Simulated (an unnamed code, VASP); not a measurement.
One calculation of B3P2, two programs

```
B P
1.0
     0.00000    3.27243    5.22875
     2.87843    0.00000    5.22875
     2.87843    3.27243    0.00000
B P
6 4
Direct
  0.65851 0.17248 0.34149
  0.82752 0.34149 0.17248
  0.34149 0.82752 0.65851
  0.17248 0.65851 0.82752
  0.82780 0.82780 0.17220
  0.17220 0.17220 0.82780
  0.69236 0.30764 0.69236
  0.30764 0.69236 0.30764
  0.25000 0.25000 0.25000
  0.75000 0.75000 0.75000
```

Alike in both runs: functional PBE; k mesh 4 × 4 × 4; occupations gaussian, width 0.1 eV; no spin polarisation.

The unnamed code relaxed the structure, and its values are those at the end. VASP's run is a single point on that final structure, the one shown.

```csv
,VASP,unnamed code
version,VASP 6.6.1,unnamed code
potentials or method,"VASP PAW PBE potentials, release 64 (B, P)","scalar-relativistic, plane waves, PAW"
plane-wave cutoff (eV),520,420
valence electrons in the cell,38,38
```

The unnamed code gave:

```
gap on the k mesh at the Fermi level (eV) : none
pressure (GPa)                            : -0.1
rms of the force components (eV/Å)        : 0.007
```

**Question.** Estimate VASP's values.

**Answer.** gap on the k mesh at the Fermi level (eV): none; pressure (GPa): -0.3; rms of the force components (eV/Å): 0.020.

A gap of «none» marks a metal or a gap that the smearing closes. The functional is the same, so the differences come from potentials, cutoffs and numerics.

The k mesh is coarse, so the values compare programs but aren't converged.

Run times:

|  | unnamed code | VASP |
| --- | --- | --- |
| wall time | 46 s | not given |
| run on | 1 thread | 1 core |
| processor | Arm Neoverse V1 | Intel Xeon 8259CL |
| launch command | `dft run input.yaml --threads 1 --pin off --max-ram 2560MiB --backend cpu --events-out ev --progress --plain --runs-dir out` | `mpirun -np 1 vasp_std > vasp.out` |

Each run was timed once on a host shared with other jobs, which can slow it. The unnamed code's time covers its whole relaxation, of 10 steps. The unnamed code was a development build.
